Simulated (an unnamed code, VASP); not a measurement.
**One calculation of Si2F3, two programs**

```
CELL_PARAMETERS angstrom
4.59426 0.00000 0.00000
-2.29713 3.97875 0.00000
0.00000 0.00000 2.54899
ATOMIC_POSITIONS crystal
Si 0.33333 0.66667 0.50000
Si 0.66667 0.33333 0.50000
F 0.33333 0.66667 0.00000
F 0.66667 0.33333 0.00000
F 0.00000 0.00000 0.00000
```

Alike in both runs: task relaxation of cell and atoms; functional PBE; k mesh 6 × 6 × 6; occupations gaussian, width 0.1 eV; no spin polarisation.

|  | VASP | unnamed code |
| --- | --- | --- |
| version | VASP 6.6.1 | unnamed code |
| potentials or method | VASP PAW PBE potentials, release 64 (Si, F), cutoff 600 eV | scalar-relativistic, plane waves, PAW |
| valence electrons in the cell | 29 | 29 |

```tsv
	VASP	unnamed code	unnamed code less VASP
gap on the k mesh at the Fermi level, each at its own relaxed structure (eV)	none	none	-
relaxed volume (Å³/atom)	11.79	12.31	+0.521
relaxed cell length with the largest relative difference (Å)	3.512	3.600	+0.0884
```

A gap of «none» marks a metal or a gap that the smearing closes.

The k mesh is coarse, so the values compare programs but aren't converged. Noted on VASP's run: the volume moved by over 15 %.

Time and hardware:

|  | VASP | unnamed code |
| --- | --- | --- |
| wall time | not given | 61 s |
| run on | 1 core | 1 thread |
| processor | Intel Xeon 6975P-C (Granite Rapids) | Intel Xeon at 2.5 GHz (Skylake/Cascade Lake) |
| launch command | `mpirun -np 1 vasp_std > vasp.out` | `dft run input.yaml --threads 1 --pin off --max-ram 2560MiB --backend cpu --events-out ev --progress --plain --runs-dir out` |

Each time is that of a single run on a shared host, so it is rough. The unnamed code's time covers its whole relaxation, of 15 steps. The unnamed code was a development build.
